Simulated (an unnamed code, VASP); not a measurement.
Given: the input of a run of VASP 6.6.1 on RbCl.

INCAR

```
PREC = Accurate
ENCUT = 500
EDIFF = 1E-6
ISMEAR = 0
SIGMA = 0.1
LREAL = False
LASPH = True
NELM = 120
ALGO = Normal
ISIF = 2
LWAVE = False
LCHARG = False
GGA = RP
NBANDS = 15
GGA_COMPAT = False
```

The input KPOINTS:

```
Automatic mesh
0
Gamma
  7 7 7
```

POSCAR

```
RbCl
1.0
    0.0000000000      3.2740000000      3.2740000000
    3.2740000000      0.0000000000      3.2740000000
    3.2740000000      3.2740000000      0.0000000000
Rb Cl
1 1
Direct
    0.0000000000      0.0000000000      0.0000000000
    0.5000000000      0.5000000000      0.5000000000
```

Potentials or basis: VASP PAW PBE potentials, release 64 (Rb_sv, Cl).

The run is started by

```sh
$ cat potpaw_PBE.64/Rb_sv/POTCAR potpaw_PBE.64/Cl/POTCAR > POTCAR
$ mpirun -np 1 vasp_std > vasp.out
```

Problem. Translate it to the unnamed code. Potentials there: all-electron LAPW, scalar-relativistic.

Solution. As run (the cutoff follows the program's own potentials):

File input.yaml:

```yaml
crystal:
  lattice:
    - [0.0, 3.274, 3.274]
    - [3.274, 0.0, 3.274]
    - [3.274, 3.274, 0.0]
  atoms:
    - { symbol: Rb, position: [0.0, 0.0, 0.0] }
    - { symbol: Cl, position: [0.5, 0.5, 0.5] }
kpoints:
  mp_grid: { grid: [7, 7, 7] }
scf:
  occupations: { method: gaussian, width: 0.1 }
hamiltonian:
  xc: rpbe
  pseudopotentials: { kind: all_electron, lapw: { basis_error: 0.001 } }
output:
  forces: true
  stress: true
  eigenvalues: true
```

Potentials or basis: all-electron LAPW, scalar-relativistic.

Launch:

```sh
$ dft run input.yaml --threads 1 --pin off --max-ram 3072MiB --backend cpu --events-out ev --progress --plain --runs-dir out
```

Both were run:

|  | VASP | unnamed code | unnamed code less VASP |
| --- | --- | --- | --- |
| gap on the k mesh at the Fermi level (eV) | 5.40 | 5.40 | +0.003 |
| least direct gap on the mesh (eV) | 5.40 | 5.40 | +0.003 |
| pressure (GPa) | 2.6 | 2.6 | 0.00 |

VASP's potentials were made for PBE, not for RPBE. The unnamed code ran all-electron here, and VASP with PAW potentials.

How long it took:

|  | VASP | unnamed code |
| --- | --- | --- |
| wall time | not given | 2.9 s |
| run on | 1 core | 1 thread |
| processor | AMD EPYC 7R13 | Arm Neoverse V2 |
| launch command | `mpirun -np 1 vasp_std > vasp.out` | `dft run input.yaml --threads 1 --pin off --max-ram 3072MiB --backend cpu --events-out ev --progress --plain --runs-dir out` |

Each time is that of a single run on a shared host, so it is rough. A time includes anything else that the run computed. The unnamed code was a development build. These times show the scale of the cost.
